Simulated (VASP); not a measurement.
# Cd (P6_3/mmc) in VASP: relaxation of cell and atoms with PBE

Aim: the relaxation of cell and atoms of Cd with PBE.

All numbers are computed with VASP 6.6.1; they aren't measurements. Logs are shortened: lines on timing, memory, paths and dates and some standing lists are left out, and cuts for length are marked.

## 1. The cell of the first run

It takes space group P6_3/mmc (No. 194, hexagonal). Conventional cell: a = 2.980 Å, b = 2.980 Å, c = 5.620 Å, α = 90.00°, β = 90.00°, γ = 120.00°. Within 3.9 Å of Cd (site symmetry -6m2) lie 12 Cd at 2.98 to 3.29 Å.

## 2. Relaxation of cell and atoms, PBE

Input file INCAR:

```
PREC = Accurate
ENCUT = 500
EDIFF = 1E-7
ISMEAR = 0
SIGMA = 0.05
LREAL = False
LASPH = True
NELM = 120
ALGO = Normal
ISIF = 3
LWAVE = False
LCHARG = False
GGA = PE
IBRION = 2
NSW = 80
EDIFFG = -0.03
GGA_COMPAT = False
NELMIN = 4
```

Input file KPOINTS:

```
regular mesh
0
Gamma
  8 8 4
```

Input file POSCAR:

```
Cd
1.0
    2.9800000000      0.0000000000      0.0000000000
   -1.4900000000      2.5807557033      0.0000000000
    0.0000000000      0.0000000000      5.6202800000
Cd
2
Direct
    0.3333333333      0.6666666667      0.7500000000
    0.6666666667      0.3333333333      0.2500000000
```

Potentials or basis: VASP PAW PBE potentials, release 64 (Cd).

Run with:

```bash
> cat potpaw_PBE.64/Cd/POTCAR > POTCAR
> mpirun -np 1 vasp_std > vasp.out
```

OUTCAR:

```text
PREC = Accurate
   ENCUT = 500
   EDIFF = 1E-7
   ISMEAR = 0
   LREAL = False
   LASPH = True
   NELM = 120
   ISIF = 3
   GGA = PE
   IBRION = 2
   NSW = 80
   EDIFFG = -0.03
   NELMIN = 4

 ion  position               nearest neighbor table
   1  0.333  0.667  0.750-   2 3.29   2 3.29   2 3.29   2 3.29   2 3.29   2 3.29
   2  0.667  0.333  0.250-   1 3.29   1 3.29   1 3.29   1 3.29   1 3.29   1 3.29

  LATTYP: Found a hexagonal cell.
 ALAT       =     2.9800000000
 C/A-ratio  =     1.8860000000

  Lattice vectors:

 A1 = (   2.9800000000,   0.0000000000,   0.0000000000)
 A2 = (  -1.4900000000,   2.5807557033,   0.0000000000)
 A3 = (   0.0000000000,   0.0000000000,   5.6202800000)

Analysis of symmetry for initial positions (statically):
=====================================================================
 Subroutine PRICEL returns:
 Original cell was already a primitive cell.

 Routine SETGRP: Setting up the symmetry group for a
 hexagonal supercell.

 Subroutine GETGRP returns: Found 24 space group operations
 (whereof 12 operations were pure point group operations)
 out of a pool of 24 trial point group operations.

The static configuration has the point symmetry D_3d.
 The point group associated with its full space group is D_6h.

Analysis of symmetry for dynamics (positions and initial velocities):
=====================================================================
 Subroutine PRICEL returns:
 Original cell was already a primitive cell.

 Routine SETGRP: Setting up the symmetry group for a
 hexagonal supercell.

 Subroutine GETGRP returns: Found 24 space group operations
 (whereof 12 operations were pure point group operations)
 out of a pool of 24 trial point group operations.

The dynamic configuration has the point symmetry D_3d.
 The point group associated with its full space group is D_6h.

 Subroutine INISYM returns: Found 24 space group operations
 (whereof 12 operations are pure point group operations),
 and found     1 'primitive' translations

----------------------------------------------------------------------------------------

                                     Primitive cell

  volume of cell :      43.2236

  direct lattice vectors                    reciprocal lattice vectors
     2.980000000  0.000000000  0.000000000     0.335570470  0.193741701  0.000000000
    -1.490000000  2.580755703  0.000000000     0.000000000  0.387483402  0.000000000
     0.000000000  0.000000000  5.620280000     0.000000000  0.000000000  0.177927078

  length of vectors
     2.980000000  2.980000000  5.620280000     0.387483402  0.387483402  0.177927078

  position of ions in fractional coordinates (direct lattice)
     0.333333333  0.666666667  0.750000000
     0.666666667  0.333333333  0.250000000

  ion indices of the primitive-cell ions
   primitive index   ion index
                 1           1
                 2           2

----------------------------------------------------------------------------------------

 KPOINTS: regular mesh

Automatic generation of k-mesh.
 Grid dimensions read from file:
 generate k-points for:    8    8    4

 Generating k-lattice:

  Cartesian coordinates                     Fractional coordinates (reciprocal lattice)
     0.041946309  0.024217713  0.000000000     0.125000000  0.000000000  0.000000000
     0.000000000  0.048435425  0.000000000     0.000000000  0.125000000  0.000000000
     0.000000000  0.000000000  0.044481770     0.000000000  0.000000000  0.250000000

  Length of vectors
     0.048435425  0.048435425  0.044481770

  Shift w.r.t. Gamma in fractional coordinates (k-lattice)
     0.000000000  0.000000000  0.000000000

 Subroutine IBZKPT returns following result:
 ===========================================

 Found     30 irreducible k-points:

 Following reciprocal coordinates:
            Coordinates               Weight
  0.000000  0.000000  0.000000      1.000000
  0.125000  0.000000  0.000000      6.000000
  0.250000  0.000000  0.000000      6.000000
  0.375000  0.000000  0.000000      6.000000
  0.500000  0.000000  0.000000      3.000000
  0.125000  0.125000  0.000000      6.000000
[... 16 lines left out ...]
  0.250000  0.000000  0.500000      6.000000
  0.375000  0.000000  0.500000      6.000000
 [... further k-points ...]
   k-points           NKPTS =     30   k-points in BZ     NKDIM =     30   number of bands    NBANDS=     16
   number of dos      NEDOS =    301   number of ions     NIONS =      2
   total plane-waves  NPLWV =  24192
   dimension x,y,z NGX =    24 NGY =   24 NGZ =   42
   dimension x,y,z NGXF=    48 NGYF=   48 NGZF=   84
   ions per type =               2
   NGX,Y,Z   is equivalent  to a cutoff of  13.39, 13.39, 12.42 a.u.
   NGXF,Y,Z  is equivalent  to a cutoff of  26.78, 26.78, 24.85 a.u.
 SYSTEM =  unknown system
   PREC   = accura    normal or accurate (medium, high low for compatibility)
   ISTART =      0    job   : 0-new  1-cont  2-samecut
   ICHARG =      2    charge: 1-file 2-atom 10-const
   ISPIN  =      1    spin polarized calculation?
   LNONCOLLINEAR =      F non collinear calculations
   LSORBIT =      F    spin-orbit coupling
   LASPH  =      T    aspherical Exc in radial PAW
   ENCUT  =  500.0 eV  36.75 Ry    6.06 a.u.   5.43  5.43 10.25*2*pi/ulx,y,z
   NELM   =    120;   NELMIN=  4; NELMDL= -5     # of ELM steps
   EDIFF  = 0.1E-06   stopping-criterion for ELM
   LREAL  =      F    real-space projection
   EDIFFG = -.3E-01   stopping-criterion for IOM
   NSW    =     80    number of steps for IOM
   IBRION =      2    ionic relax: 0-MD 1-quasi-New 2-CG
   NFREE  =      1    steps in history (QN), initial steepest desc. (CG)
   ISIF   =      3    stress and relaxation
   ISYM   =      2    0-nonsym 1-usesym 2-fastsym
   POTIM  = 0.5000    time-step for ionic-motion
   TEBEG  =    0.0;   TEEND  =   0.0 temperature during run
   PSTRESS=    0.0 pullay stress
   NELECT =      24.0000    total number of electrons
   NUPDOWN=      -1.0000    fix difference up-down
   EMIN   =  10.00;   EMAX   =-10.00  energy-range for DOS
   EFERMI =   0.00;   METHOD = LEGACY
   ISMEAR =     0;   SIGMA  =   0.05  broadening in eV -4-tet -1-fermi 0-gaus
   EFERMI_NEDOS =   21; number of points for ismear=-14 and -15
   IALGO  =     38    algorithm
   IMIX   =      4    mixing-type and parameters
     AMIX     =   0.40;   BMIX     =  1.00
     AMIX_MAG =   1.60;   BMIX_MAG =  1.00
  volume/ion in A,a.u.               =      21.61       145.84
  Fermi-wavevector in a.u.,A,eV,Ry     =   1.345566  2.542750 24.633984  1.810547
  Thomas-Fermi vector in A             =   2.473468
   LORBIT       =      0    0 simple, 1 ext, 2 COOP (PROOUT), +10 PAW based schemes
   GGA     = PE    functional components
   LHFCALC =     F    Hartree Fock is set to
   AEXX    =    0.0000 exact exchange contribution
   IVDW    =     0    specifies the selected vdW correction
   LEPSILON=     F    determine dielectric tensor
   LRPA    =     F    only Hartree local field effects (RPA)
 conjugate gradient relaxation of ions
 non-spin polarized calculation
 Gauss-broadening in eV      SIGMA  =   0.05
  energy-cutoff  :      500.00
  volume of cell :       43.22
 maximum number of plane-waves:      1130
 NGX is ok and might be reduce to    24

--------------------------------------- Ionic step        1  -------------------------------------------

 number of electron      23.9999993 magnetization

 Free energy of the ion-electron system (eV)
  ---------------------------------------------------
  ext. energy  EPLUGINS =         0.00000000
  ---------------------------------------------------
  free energy    TOTEN  =        -1.44314297 eV

  energy without entropy =       -1.44258440  energy(sigma->0) =       -1.44286369

------------------------ aborting loop because EDIFF is reached ----------------------------------------

  FORCE on cell =-STRESS in cart. coord.  units (eV):
  Direction    XX          YY          ZZ          XY          YZ          ZX
  --------------------------------------------------------------------------------------
  -------------------------------------------------------------------------------------
  Total        1.3021497      1.3021497      0.0972976      0.0000000      0.0000000      0.0000000
  in kB       48.2670074     48.2670074      3.6065471      0.0000000      0.0000000      0.0000000
  external PRESSURE =      33.3801873 kB  Pullay stress =       0.0000000 kB
[... 89 lines left out ...]
  FREE ENERGIE OF THE ION-ELECTRON SYSTEM (eV)
  ---------------------------------------------------
  free  energy   TOTEN  =        -1.4777286784 eV

  energy  without entropy=       -1.4756025055  energy(sigma->0) =       -1.47666559

[... ionic steps 4 to 11 ...]

--------------------------------------- Ionic step       12  -------------------------------------------

 number of electron      24.0000019 magnetization

------------------------ aborting loop because EDIFF is reached ----------------------------------------

  FORCE on cell =-STRESS in cart. coord.  units (eV):
  Direction    XX          YY          ZZ          XY          YZ          ZX
  --------------------------------------------------------------------------------------
  -------------------------------------------------------------------------------------
  Total        0.1399037      0.1399037      0.1224068      0.0000000      0.0000000      0.0000000
  in kB        4.9902328      4.9902328      4.3661368      0.0000000      0.0000000      0.0000000
  external PRESSURE =       4.7822008 kB  Pullay stress =       0.0000000 kB
[... 57 lines left out ...]
  energy  without entropy=       -1.4850976237  energy(sigma->0) =       -1.48530484

--------------------------------------- Ionic step       14  -------------------------------------------

 number of electron      24.0000021 magnetization

 Free energy of the ion-electron system (eV)
  ---------------------------------------------------
  ext. energy  EPLUGINS =         0.00000000
  ---------------------------------------------------
  free energy    TOTEN  =        -1.48569254 eV

  energy without entropy =       -1.48527840  energy(sigma->0) =       -1.48548547

 E-fermi :   2.4326     XC(G=0): -10.7731

 val. band max:        2.3984008539   @ k =   0.5000   0.0000   0.5000
 cond. band min:       2.5991491529   @ k =   0.3750   0.2500   0.5000
 fundamental gap:      0.2007482990
 Fermi energy:         2.4326049049

 k-point     1 :       0.0000    0.0000    0.0000
  band No.  band energies     occupation
      1      -6.9882      2.00000
      2      -6.6779      2.00000
      3      -6.4742      2.00000
      4      -6.4742      2.00000
      5      -6.4143      2.00000
      6      -6.4143      2.00000
[... 8 lines left out ...]
     15      15.9608      0.00000
     16      15.9608      0.00000
[... 420 lines left out ...]
  band No.  band energies     occupation
      1      -6.9231      2.00000
      2      -6.9231      2.00000
      3      -6.7578      2.00000
      4      -6.7578      2.00000
      5      -6.0893      2.00000
      6      -6.0893      2.00000
[... 8 lines left out ...]
     15      10.0230      0.00000
     16      10.0230      0.00000

 [... further k-points ...]

------------------------ aborting loop because EDIFF is reached ----------------------------------------

  FORCE on cell =-STRESS in cart. coord.  units (eV):
  Direction    XX          YY          ZZ          XY          YZ          ZX
  --------------------------------------------------------------------------------------
  -------------------------------------------------------------------------------------
  Total       -0.0231159     -0.0231159     -0.0413924     -0.0000000     -0.0000000      0.0000000
  in kB       -0.8147405     -0.8147405     -1.4589152     -0.0000000     -0.0000000      0.0000000
  external PRESSURE =      -1.0294654 kB  Pullay stress =       0.0000000 kB
[... 17 lines left out ...]
  FREE ENERGIE OF THE ION-ELECTRON SYSTEM (eV)
  ---------------------------------------------------
  free  energy   TOTEN  =        -1.4856925411 eV

  energy  without entropy=       -1.4852784049  energy(sigma->0) =       -1.48548547

 reached required accuracy - stopping structural energy minimisation
```

It took 2 min on 1 thread of Intel Xeon 8481C, shared host; peak memory 0.17 GiB.

What came out:

```yaml
Free_energy: -1.4857 eV
Relaxed_volume: 22.73 Å³/atom
Relaxed_cell: a = 3.092 Å, b = 3.092 Å, c = 5.490 Å, α = 90.00°, β = 90.00°, γ = 120.00°
Space_group_after_relaxing_to_0.1_Å: P6_3/mmc (No. 194)
Energy_gained_by_relaxing: 21.3 meV/atom
Ionic_steps: 14
Pressure_after_relaxing: -0.1 GPa
Band_gap_on_the_k_mesh: zero (bands 12 and 13 overlap by 3.65 eV)
```

The path:
| step | energy change (eV) | largest force (eV/Å) | pressure (GPa) | volume (Å³) |
| --- | --- | --- | --- | --- |
| 1 | 0.0000 | 0.0000 | 3.34 | 43.22 |
| 2 | -0.0345 | 0.0000 | -0.40 | 46.09 |
| 3 | -0.0346 | 0.0000 | -0.23 | 45.92 |
| 4 | -0.0346 | 0.0000 | -0.17 | 45.87 |
| 5 | -0.0354 | 0.0000 | -0.07 | 45.73 |
| 6 | -0.0393 | 0.0000 | 0.22 | 45.33 |
| 7 | -0.0402 | 0.0000 | 0.90 | 44.52 |
| 8 | -0.0414 | 0.0000 | 0.58 | 44.88 |
| 9 | -0.0416 | 0.0000 | 0.57 | 44.87 |
| 10 | -0.0417 | 0.0000 | 0.54 | 44.85 |
| 11 | -0.0418 | 0.0000 | 0.53 | 44.86 |
| 12 | -0.0420 | 0.0000 | 0.48 | 44.92 |
| 13 | -0.0424 | 0.0000 | 0.28 | 45.10 |
| 14 | -0.0425 | 0.0000 | -0.10 | 45.46 |

Final structure:
```xyz
2
Lattice="3.0919 0.0000 0.0000 -1.5460 2.6777 0.0000 0.0000 0.0000 5.4905" Properties=species:S:1:pos:R:3 pbc="T T T"
Cd    0.0000    1.7851    4.1179
Cd    1.5460    0.8926    1.3726
```

The gap in the log of VASP goes by the Fermi energy; the results here count the filled bands.